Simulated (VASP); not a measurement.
A run of VASP 6.6.1 is set up as follows.

The input INCAR:

```
PREC = Accurate
ENCUT = 600
EDIFF = 1E-7
ISMEAR = 0
SIGMA = 0.1
LREAL = F
LASPH = T
NELM = 100
ALGO = Normal
ISIF = 3
LWAVE = F
LCHARG = F
GGA = PS
IBRION = 2
NSW = 100
EDIFFG = -0.005
```

File KPOINTS:

```
regular mesh
0
Gamma
  12 12 4
```

File POSCAR:

```
Rb
1.0
    4.9694742488      0.0000000000      0.0000000000
   -2.4847371244      4.3036909429      0.0000000000
    0.0000000000      0.0000000000     16.2019073990
Rb
4
Direct
    0.0000000000      0.0000000000      0.0000000000
    0.3333333333      0.6666666667      0.7500000000
    0.0000000000      0.0000000000      0.5000000000
    0.6666666667      0.3333333333      0.2500000000
```

Potentials or basis: VASP PAW PBE potentials, release 64 (Rb_sv).

Run with:

```console
$ cat potpaw_PBE.64/Rb_sv/POTCAR > POTCAR
$ mpirun -np 1 vasp_std > vasp.out
```

(1) What does it give for the space group after relaxing (to 0.1 Å)?

(2) What does it give for the relaxed cell?

Answers

(1) P6_3/mmc (No. 194).

(2) a = 4.978 Å, b = 4.978 Å, c = 16.139 Å, α = 90.00°, β = 90.00°, γ = 120.00°.

The PBEsol cell relaxation behind this (4 atoms in its input) took 20 min of wall time on one MPI rank of Intel Xeon Platinum 8488C (Sapphire Rapids). The host was shared with other jobs, which can slow a run.
